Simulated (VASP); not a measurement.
Runs of VASP 6.6.1 on Ge. The structure is that of space group Pm-3m (No. 221), or close to it. The cells are those of the table. This isn't the form of Ge at room conditions, which is diamond.

```csv
task,level,potentials or basis,spin,gap on the mesh (eV),pressure (GPa),moment (μB)
electric field gradients,LDA,"VASP PAW LDA potentials, release 64 (Ge_d)",off,none,(a),-
electric field gradients,r2SCAN,"VASP PAW PBE potentials, release 64 (Ge_d)",off,none,-2.7,-
electric field gradients,PBEsol,"VASP PAW PBE potentials, release 64 (Ge_d)",off,none,-3.4,-
single point,PBE,"VASP PAW PBE potentials, release 64 (Ge_d)",off,none,-0.1,-
electric field gradients,PBE,"VASP PAW PBE potentials, release 64 (Ge_d)","non-collinear, zero start, SOC",-,0.0,0.00
single point,PBE,"VASP PAW PBE potentials, release 64 (Ge_d)","non-collinear, zero start, SOC",-,-0.1,0.00
```

Alike in all rows: cell a = 2.712 Å, 1 atom; k mesh 13 × 13 × 13; cutoff (eV) 520; smearing fermi-dirac 0.05 eV.

Question: Fill in the values left out.

Answer: (a) -5.0.

Caveats: the cell stands under tension (at least some runs); the PAW data sets were made with another functional, which shifts forces and pressure a little (at least some runs).

A k mesh can miss the band edges, and rows without SOC leave out spin-orbit coupling on Ge.

A gap of «none» marks levels without a gap at the run's occupations.

Cost: 6 timed runs behind this took 4.9 to 26 s of wall time each (median 14 s), on one MPI rank of Intel Xeon 6975P-C (Granite Rapids). Of these: PBE single point, 4.9 s; PBE single point with spin-orbit coupling, 22 s. Launch command of the longest: `mpirun -np 1 vasp_ncl > vasp.out`. Each time covers all that its run computed. The hosts were shared, so the times are rough.
